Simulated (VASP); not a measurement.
A run of VASP 6.6.1 is set up as follows.

INCAR

```
PREC     = Accurate       # precision mode
ENCUT    = 600            # plane-wave cutoff, eV
EDIFF    = 1E-7           # SCF threshold, eV
ISMEAR   = 0              # smearing method
SIGMA    = 0.2            # smearing width, eV
LREAL    = F              # projectors in reciprocal space
LASPH    = T              # aspherical terms in the spheres
NELM     = 120            # most SCF steps
ALGO     = Normal         # electronic algorithm
ISIF     = 3              # what is computed and relaxed
LWAVE    = F              # write WAVECAR
LCHARG   = F              # write CHGCAR
GGA      = PE             # functional
IBRION   = 2              # ionic algorithm
NSW      = 36             # ionic steps
EDIFFG   = -0.08          # ionic threshold
GGA_COMPAT= F            
NELMIN   = 4
```

Contents of KPOINTS:

```
regular mesh
0
Gamma
  4 4 6
```

The input POSCAR:

```
Sb2O
1.0
    5.4366568100      0.0000000000      0.0000000000
   -2.7183284100      4.7082829100      0.0000000000
    0.0000000000      0.0000000000      3.4562383800
Sb O
2 1
Direct
    0.6666666700      0.3333333300      0.5000000000
    0.3333333300      0.6666666700      0.5000000000
    0.0000000000      0.0000000000      0.0000000000
```

Potentials or basis: VASP PAW PBE potentials, release 64 (Sb, O).

Launch:

```bash
$ cat potpaw_PBE.64/Sb/POTCAR potpaw_PBE.64/O/POTCAR > POTCAR
$ mpirun -np 1 vasp_std > vasp.out
```

(1) Predict the space group after relaxing (to 0.1 Å).

(2) Predict the relaxed cell.

Answers

(1) P6/mmm (No. 191).

(2) a = 4.877 Å, b = 4.877 Å, c = 2.982 Å, α = 90.00°, β = 90.00°, γ = 120.00°.

The PBE cell relaxation behind this (3 atoms in its input) needed 1.8 min of wall time on one MPI rank of Intel Xeon 8481C. The host was shared with other jobs, which can slow a run.
